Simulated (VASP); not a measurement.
# EuAlIr (P-6m2) in VASP: single point with PBE

Aim: the single point of EuAlIr with PBE.

Program: VASP 6.6.1. These are calculated values, not measurements. Logs are shortened: lines on timing, memory, paths and dates and some standing lists are left out, and cuts for length are marked.

### Step 1. The cell of the first run

The structure is hexagonal, space group P-6m2 (No. 187). Conventional cell: a = 4.254 Å, b = 4.254 Å, c = 4.281 Å, α = 90.00°, β = 90.00°, γ = 120.00°. Eu (site symmetry -6m2) has 6 Ir at 3.26 Å and 6 Al at 3.26 Å and 8 Eu at 4.25 to 4.28 Å within 4.3 Å. Within 3.3 Å of Al (site symmetry -6m2) lie 3 Ir at 2.46 Å and 6 Eu at 3.26 Å. Within 3.3 Å of Ir (site symmetry -6m2) lie 3 Al at 2.46 Å and 6 Eu at 3.26 Å.

The cell was generated, and may not be a known phase.

### Step 2. Single point, PBE, collinear spin, ferromagnetic start

INCAR reads:

```
PREC = Accurate
ENCUT = 520
EDIFF = 1E-6
ISMEAR = 0
SIGMA = 0.1
LREAL = False
LASPH = True
NELM = 150
ALGO = Normal
ISIF = 2
LWAVE = False
LCHARG = False
ISPIN = 2
MAGMOM = 7.34 0 0
LORBIT = 11
LMAXMIX = 6
GGA = PE
NBANDS = 26
```

KPOINTS reads:

```
regular mesh
0
Gamma
  12 12 12
```

POSCAR reads:

```
EuAlIr
1.0
    4.2538995184      0.0000000000      0.0000000000
   -2.1269497592      3.6839850481      0.0000000000
    0.0000000000      0.0000000000      4.2806763322
Eu Al Ir
1 1 1
Direct
    0.6666666667      0.3333333333      0.5000000000
    0.3333333333      0.6666666667      0.0000000000
    0.0000000000      0.0000000000      0.0000000000
```

Potentials or basis: VASP PAW PBE potentials, release 64 (Eu, Al, Ir).

The run is started by

```sh
$ cat potpaw_PBE.64/Eu/POTCAR potpaw_PBE.64/Al/POTCAR potpaw_PBE.64/Ir/POTCAR > POTCAR
$ mpirun -np 1 vasp_std > vasp.out
```

OUTCAR:

```text
PREC = Accurate
   ENCUT = 520
   EDIFF = 1E-6
   ISMEAR = 0
   LREAL = False
   LASPH = True
   NELM = 150
   ISIF = 2
   ISPIN = 2
   LORBIT = 11
   GGA = PE

 ion  position               nearest neighbor table
   1  0.667  0.333  0.500-   2 3.26   2 3.26   3 3.26   3 3.26   2 3.26   2 3.26   3 3.26   3 3.26
                             3 3.26   3 3.26   2 3.26   2 3.26
   2  0.333  0.667  0.000-   3 2.46   3 2.46   3 2.46   1 3.26   1 3.26   1 3.26   1 3.26   1 3.26
                             1 3.26
   3  0.000  0.000  0.000-   2 2.46   2 2.46   2 2.46   1 3.26   1 3.26   1 3.26   1 3.26   1 3.26
                             1 3.26

  LATTYP: Found a hexagonal cell.
 ALAT       =     4.2538995184
 C/A-ratio  =     1.0062946512

  Lattice vectors:

 A1 = (   4.2538995184,   0.0000000000,   0.0000000000)
 A2 = (  -2.1269497592,   3.6839850481,   0.0000000000)
 A3 = (   0.0000000000,   0.0000000000,   4.2806763322)

Analysis of symmetry for initial positions (statically):
=====================================================================
 Subroutine PRICEL returns:
 Original cell was already a primitive cell.

 Routine SETGRP: Setting up the symmetry group for a
 hexagonal supercell.

 Subroutine GETGRP returns: Found 12 space group operations
 (whereof 12 operations were pure point group operations)
 out of a pool of 24 trial point group operations.

The static configuration has the point symmetry D_3h.

Analysis of symmetry for dynamics (positions and initial velocities):
=====================================================================
 Subroutine PRICEL returns:
 Original cell was already a primitive cell.

 Routine SETGRP: Setting up the symmetry group for a
 hexagonal supercell.

 Subroutine GETGRP returns: Found 12 space group operations
 (whereof 12 operations were pure point group operations)
 out of a pool of 24 trial point group operations.

The dynamic configuration has the point symmetry D_3h.

Analysis of structural, dynamic, and magnetic symmetry:
=====================================================================
 Subroutine PRICEL returns:
 Original cell was already a primitive cell.

 Routine SETGRP: Setting up the symmetry group for a
 hexagonal supercell.

 Subroutine GETGRP returns: Found 12 space group operations
 (whereof 12 operations were pure point group operations)
 out of a pool of 24 trial point group operations.

The overall configuration has the point symmetry D_3h.

 Subroutine INISYM returns: Found 12 space group operations
 (whereof 12 operations are pure point group operations),
 and found     1 'primitive' translations

----------------------------------------------------------------------------------------

                                     Primitive cell

  volume of cell :      67.0838

  direct lattice vectors                    reciprocal lattice vectors
     4.253899518  0.000000000  0.000000000     0.235078425  0.135722592  0.000000000
    -2.126949759  3.683985048  0.000000000     0.000000000  0.271445184  0.000000000
     0.000000000  0.000000000  4.280676332     0.000000000  0.000000000  0.233607945

  length of vectors
     4.253899518  4.253899518  4.280676332     0.271445184  0.271445184  0.233607945

  position of ions in fractional coordinates (direct lattice)
     0.666666667  0.333333333  0.500000000
     0.333333333  0.666666667  0.000000000
     0.000000000  0.000000000  0.000000000

  ion indices of the primitive-cell ions
   primitive index   ion index
                 1           1
                 2           2
                 3           3

----------------------------------------------------------------------------------------

 KPOINTS: regular mesh

Automatic generation of k-mesh.
 Grid dimensions read from file:
 generate k-points for:   12   12   12

 Generating k-lattice:

  Cartesian coordinates                     Fractional coordinates (reciprocal lattice)
     0.019589869  0.011310216  0.000000000     0.083333333  0.000000000  0.000000000
     0.000000000  0.022620432  0.000000000     0.000000000  0.083333333  0.000000000
     0.000000000  0.000000000  0.019467329     0.000000000  0.000000000  0.083333333

  Length of vectors
     0.022620432  0.022620432  0.019467329

  Shift w.r.t. Gamma in fractional coordinates (k-lattice)
     0.000000000  0.000000000  0.000000000

 Subroutine IBZKPT returns following result:
 ===========================================

 Found    133 irreducible k-points:

 Following reciprocal coordinates:
            Coordinates               Weight
  0.000000  0.000000  0.000000      1.000000
  0.083333  0.000000  0.000000      6.000000
  0.166667  0.000000  0.000000      6.000000
  0.250000  0.000000  0.000000      6.000000
  0.333333  0.000000  0.000000      6.000000
  0.416667  0.000000  0.000000      6.000000
[... 16 lines left out ...]
  0.250000  0.000000  0.083333     12.000000
  0.333333  0.000000  0.083333     12.000000
 [... further k-points ...]
   k-points           NKPTS =    133   k-points in BZ     NKDIM =    133   number of bands    NBANDS=     26
   number of dos      NEDOS =    301   number of ions     NIONS =      3
   total plane-waves  NPLWV =  32768
   dimension x,y,z NGX =    32 NGY =   32 NGZ =   32
   dimension x,y,z NGXF=    64 NGYF=   64 NGZF=   64
   ions per type =               1   1   1
   NGX,Y,Z   is equivalent  to a cutoff of  12.51, 12.51, 12.43 a.u.
   NGXF,Y,Z  is equivalent  to a cutoff of  25.01, 25.01, 24.86 a.u.
 SYSTEM =  unknown system
   PREC   = accura    normal or accurate (medium, high low for compatibility)
   ISTART =      0    job   : 0-new  1-cont  2-samecut
   ICHARG =      2    charge: 1-file 2-atom 10-const
   ISPIN  =      2    spin polarized calculation?
   LNONCOLLINEAR =      F non collinear calculations
   LSORBIT =      F    spin-orbit coupling
   LASPH  =      T    aspherical Exc in radial PAW
   ENCUT  =  520.0 eV  38.22 Ry    6.18 a.u.   7.91  7.91  7.96*2*pi/ulx,y,z
   NELM   =    150;   NELMIN=  2; NELMDL= -5     # of ELM steps
   EDIFF  = 0.1E-05   stopping-criterion for ELM
   LREAL  =      F    real-space projection
   EDIFFG = 0.1E-04   stopping-criterion for IOM
   NSW    =      0    number of steps for IOM
   IBRION =     -1    ionic relax: 0-MD 1-quasi-New 2-CG
   NFREE  =      0    steps in history (QN), initial steepest desc. (CG)
   ISIF   =      2    stress and relaxation
   ISYM   =      2    0-nonsym 1-usesym 2-fastsym
   POTIM  = 0.5000    time-step for ionic-motion
   TEBEG  =    0.0;   TEEND  =   0.0 temperature during run
   PSTRESS=    0.0 pullay stress
   NELECT =      29.0000    total number of electrons
   NUPDOWN=      -1.0000    fix difference up-down
   EMIN   =  10.00;   EMAX   =-10.00  energy-range for DOS
   EFERMI =   0.00;   METHOD = LEGACY
   ISMEAR =     0;   SIGMA  =   0.10  broadening in eV -4-tet -1-fermi 0-gaus
   EFERMI_NEDOS =   21; number of points for ismear=-14 and -15
   IALGO  =     38    algorithm
   IMIX   =      4    mixing-type and parameters
     AMIX     =   0.40;   BMIX     =  1.00
     AMIX_MAG =   1.60;   BMIX_MAG =  1.00
  volume/ion in A,a.u.               =      22.36       150.90
  Fermi-wavevector in a.u.,A,eV,Ry     =   1.237851  2.339199 20.847865  1.532275
  Thomas-Fermi vector in A             =   2.372401
   LORBIT       =     11    0 simple, 1 ext, 2 COOP (PROOUT), +10 PAW based schemes
   GGA     = PE    functional components
   LHFCALC =     F    Hartree Fock is set to
   AEXX    =    0.0000 exact exchange contribution
   IVDW    =     0    specifies the selected vdW correction
   LEPSILON=     F    determine dielectric tensor
   LRPA    =     F    only Hartree local field effects (RPA)
 spin polarized calculation
 Gauss-broadening in eV      SIGMA  =   0.10
  energy-cutoff  :      520.00
  volume of cell :       67.08
 maximum number of plane-waves:      1830
 NGX is ok and might be reduce to    32

 number of electron      29.0000001 magnetization       6.8944086

 Free energy of the ion-electron system (eV)
  ---------------------------------------------------
  ext. energy  EPLUGINS =         0.00000000
  ---------------------------------------------------
  free energy    TOTEN  =       -25.86104975 eV

  energy without entropy =      -25.84765567  energy(sigma->0) =      -25.85435271

 E-fermi :   4.8505     XC(G=0): -10.5932

 val. band max:        4.8435125775   @ k =   0.4167   0.1667   0.3333
 cond. band min:       4.8511885464   @ k =   0.1667   0.1667   0.0000
 fundamental gap:      0.0076759689
 Fermi energy:         4.8504710114

 spin component 1

 k-point     1 :       0.0000    0.0000    0.0000
  band No.  band energies     occupation
      1     -36.2708      1.00000
      2     -14.9422      1.00000
      3     -14.9370      1.00000
      4     -14.9370      1.00000
      5      -3.0574      1.00000
      6       1.6060      1.00000
[... 18 lines left out ...]
     25      11.6979      0.00000
     26      11.8071      0.00000
[... 644 lines left out ...]
      4     -14.9386      1.00000
      5      -1.6125      1.00000
      6       0.8866      1.00000
[... 18 lines left out ...]
     25      10.7297      0.00000
     26      12.2333      0.00000

 [... further k-points ...]

 spin component 2

 k-point     1 :       0.0000    0.0000    0.0000
  band No.  band energies     occupation
      1     -33.2474      1.00000
      2     -12.7720      1.00000
      3     -12.7464      1.00000
      4     -12.7464      1.00000
      5      -2.8719      1.00000
      6       1.6706      1.00000
[... 18 lines left out ...]
     25      12.1951      0.00000
     26      12.3461      0.00000
[... 644 lines left out ...]
      4     -12.7673      1.00000
      5      -1.4130      1.00000
      6       1.0264      1.00000
[... 18 lines left out ...]
     25      11.3509      0.00000
     26      12.7630      0.00000

 [... further k-points ...]

------------------------ aborting loop because EDIFF is reached ----------------------------------------

  FORCE on cell =-STRESS in cart. coord.  units (eV):
  Direction    XX          YY          ZZ          XY          YZ          ZX
  --------------------------------------------------------------------------------------
  -------------------------------------------------------------------------------------
  Total       -0.0134142     -0.0134142     -0.0847249      0.0000000      0.0000000     -0.0000000
  in kB       -0.3203740     -0.3203740     -2.0235048      0.0000000      0.0000000     -0.0000000
  external PRESSURE =      -0.8880843 kB  Pullay stress =       0.0000000 kB

 VOLUME and BASIS-vectors are now :
 -----------------------------------------------------------------------------
  energy-cutoff  :      520.00
  volume of cell :       67.08
      direct lattice vectors                 reciprocal lattice vectors
     4.253899518  0.000000000  0.000000000     0.235078425  0.135722592  0.000000000
    -2.126949759  3.683985048  0.000000000     0.000000000  0.271445184  0.000000000
     0.000000000  0.000000000  4.280676332     0.000000000  0.000000000  0.233607945

 POSITION                                       TOTAL-FORCE (eV/Angst)
 -----------------------------------------------------------------------------------
      2.12695      1.22800      2.14034         0.000000     -0.000000      0.000000
     -0.00000      2.45599      0.00000        -0.000000      0.000000      0.000000
      0.00000      0.00000      0.00000         0.000000      0.000000      0.000000
 -----------------------------------------------------------------------------------
    total drift:                               -0.000001      0.000000      0.000000

  FREE ENERGIE OF THE ION-ELECTRON SYSTEM (eV)
  ---------------------------------------------------
  free  energy   TOTEN  =       -25.8610497534 eV

  energy  without entropy=      -25.8476556673  energy(sigma->0) =      -25.85435271

 total charge

# of ion       s       p       d       f       tot
--------------------------------------------------
    1        2.055   5.738   0.363   6.535  14.691
    2        0.461   0.383   0.000   0.000   0.845
    3        0.770   0.353   7.244   0.000   8.366
--------------------------------------------------
tot          3.286   6.474   7.606   6.535  23.901

 magnetization (x)

# of ion       s       p       d       f       tot
--------------------------------------------------
    1       -0.008  -0.102   0.085   6.499   6.474
    2       -0.005   0.014   0.000   0.000   0.009
    3       -0.015   0.033  -0.073   0.000  -0.055
--------------------------------------------------
tot         -0.028  -0.055   0.012   6.499   6.428
```

Run time: 8.6 min. Hardware: 1 thread of Intel Xeon 8481C, shared host; peak memory 0.52 GiB.

What came out:

```yaml
Free_energy: -25.8610 eV
Pressure: -0.1 GPa
Net_moment: 6.89 μB per cell
Site_moments: Eu +6.47; Al +0.01; Ir -0.06 μB
Valence_electrons_inside_the_program's_atomic_spheres: Eu 14.69; Al 0.84; Ir 8.37
```

Levels at points of the mesh, in eV from the Fermi level:
Spin up:
```csv
k point,band 14,band 15,band 16,band 17,band 18,band 19,band 20,band 21,band 22,band 23
"(0.00, 0.00, 0.00)",-0.25,-0.23,-0.13,-0.13,1.40,1.40,1.49,1.58,3.88,3.88
"(0.50, 0.00, 0.00)",-0.28,-0.27,-0.24,-0.23,-0.23,1.21,1.59,1.65,4.54,4.65
"(0.00, 0.00, 0.50)",-0.34,-0.24,-0.24,-0.23,-0.11,2.98,2.98,3.36,3.36,4.06
"(0.50, 0.00, 0.50)",-0.30,-0.28,-0.26,-0.21,-0.18,-0.09,0.18,0.65,4.62,5.05
```
Spin down:
```
           k point  band 8  band 9  band 10  band 11  band 12  band 13  band 14  band 15
(0.00, 0.00, 0.00)   -2.83   -1.74    -1.74     1.39     1.71     1.89     1.89     4.23
(0.50, 0.00, 0.00)   -2.36   -2.17    -2.04    -1.93     1.41     1.59     2.08     4.04
(0.00, 0.00, 0.50)   -3.06   -2.07    -2.07    -1.02     3.19     3.19     3.81     4.00
(0.50, 0.00, 0.50)   -2.11   -1.82    -1.70    -1.04     0.06     0.64     0.89     4.26
```

Caveat: spin-orbit coupling is left out, which moves the levels of the heavy elements; semilocal functionals describe open f shells poorly, which spoils levels, moments and volumes. The state reached can hang on the start; a lower one may exist.
